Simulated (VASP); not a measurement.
# BMoRh3: relaxation of cell and atoms with PBE

The system is BMoRh3.

```xyz
5
Lattice="4.0400 0.0000 0.0000 0.0000 4.0400 0.0000 0.0000 0.0000 4.0400" Properties=species:S:1:pos:R:3 pbc="T T T"
Mo    0.0000    0.0000    0.0000
B     2.0200    2.0200    2.0200
Rh    2.0200    2.0200    0.0000
Rh    0.0000    2.0200    2.0200
Rh    2.0200    0.0000    2.0200
```

```json
{
 "Program": "VASP 6.6.1",
 "Task": "relaxation of cell and atoms",
 "Functional": "PBE",
 "Potentials or basis": "VASP PAW PBE potentials, release 64 (Mo_sv, B, Rh_pv)",
 "Cutoff": "500 eV",
 "k mesh": "5 × 5 × 5",
 "Occupations": "fermi-dirac, width 0.1 eV",
 "Spin": "no spin polarisation",
 "Dipole correction": "no",
 "Further INCAR settings": "ALGO = Normal; EDIFF = 1e-07; IBRION = 2; EDIFFG = -0.03; NSW = 60; ISIF = 3"
}
```

| Item | Value |
| --- | --- |
| Relaxed volume | 13.53 Å³/atom |
| Relaxed cell | a = 4.075 Å, b = 4.075 Å, c = 4.075 Å, α = 90.00°, β = 90.00°, γ = 90.00° |
| Space group after relaxing (to 0.1 Å) | Pm-3m (No. 221) |
| Energy gained by relaxing | 6.6 meV/atom |
| Ionic steps | 3 |
| Pressure after relaxing | -0.1 GPa |
| Band gap on the k mesh | zero (bands 31 and 32 overlap by 0.62 eV) |

The path:
| step | energy change (eV) | largest force (eV/Å) | pressure (GPa) | volume (Å³) |
| --- | --- | --- | --- | --- |
| 1 | 0.0000 | 0.0000 | 6.40 | 65.94 |
| 2 | 0.0852 | 0.0000 | -10.47 | 71.09 |
| 3 | -0.0332 | 0.0000 | -0.09 | 67.67 |

Final structure:
```
Mo B Rh
1.0
     4.07502    0.00000    0.00000
     0.00000    4.07502    0.00000
     0.00000    0.00000    4.07502
Mo B Rh
1 1 3
Cartesian
  0.0000 0.0000 0.0000
  2.0375 2.0375 2.0375
  2.0375 2.0375 0.0000
  0.0000 2.0375 2.0375
  2.0375 0.0000 2.0375
```

Levels at points of the mesh, in eV from the Fermi level:
```tsv
k point	band 27	band 28	band 29	band 30	band 31	band 32	band 33	band 34	band 35	band 36
(0.00, 0.00, 0.00)	-1.39	-1.39	-0.19	-0.17	-0.17	-0.17	0.91	0.91	1.81	1.81
```

Run time: 92 s on 1 thread of Intel(R) Xeon(R) Processor (Emerald Rapids), on a shared host, peak memory 0.18 GiB.
